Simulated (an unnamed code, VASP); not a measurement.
## One calculation of CuO, two programs

```xyz
4
Lattice="3.1795 0.0000 0.0000 -1.5898 2.7536 0.0000 0.0000 0.0000 4.4315" Properties=species:S:1:pos:R:3 pbc="T T T"
Cu    0.0000    0.0000    0.0000
Cu    0.0000    0.0000    2.2157
O     0.0000    1.8357    1.1079
O     1.5898    0.9179    3.3236
```

Alike in both runs: functional PBEsol; k mesh 10 × 10 × 6; occupations fermi-dirac, width 0.05 eV; no spin polarisation; Hubbard terms Cu d U = 5.3 eV.

|  | VASP | unnamed code |
| --- | --- | --- |
| version | VASP 6.6.1 | unnamed code |
| potentials or method | VASP PAW PBE potentials, release 64 (Cu_sv_GW, O) | unnamed-code PAW |
| plane-wave cutoff (eV) | 820 | 420 |
| valence electrons in the cell | 50 | 50 |
| task | single point | band structure |

```csv
,VASP,unnamed code,unnamed code less VASP
gap on the k mesh at the Fermi level (eV),none,none,-
pressure (GPa),-5.7,0.1,+5.78
"traceless stress, the component that is largest in VASP (GPa)",28.94,27.77,-1.163
```

VASP's potentials were made for PBE, not for PBEsol. The programs project onto different local orbitals, so the same U acts differently, and such runs can settle in different states. A gap of «none» marks a metal or a gap that the smearing closes.

How long it took:

|  | VASP | unnamed code |
| --- | --- | --- |
| wall time | not given | 9.8 s |
| run on | 1 core | 2 threads |
| processor | Intel Xeon 6975P-C (Granite Rapids) | Intel Xeon Platinum 8259CL (Skylake/Cascade Lake) |
| launch command | `mpirun -np 1 vasp_std > vasp.out` | `dft run input.yaml --threads 2 --pin off --max-ram 5632MiB --backend cpu --events-out ev --progress --plain --runs-dir out` |

Each run was timed once on a shared host, so it is rough. A run may also have computed things that aren't shown. The unnamed code was a development build.
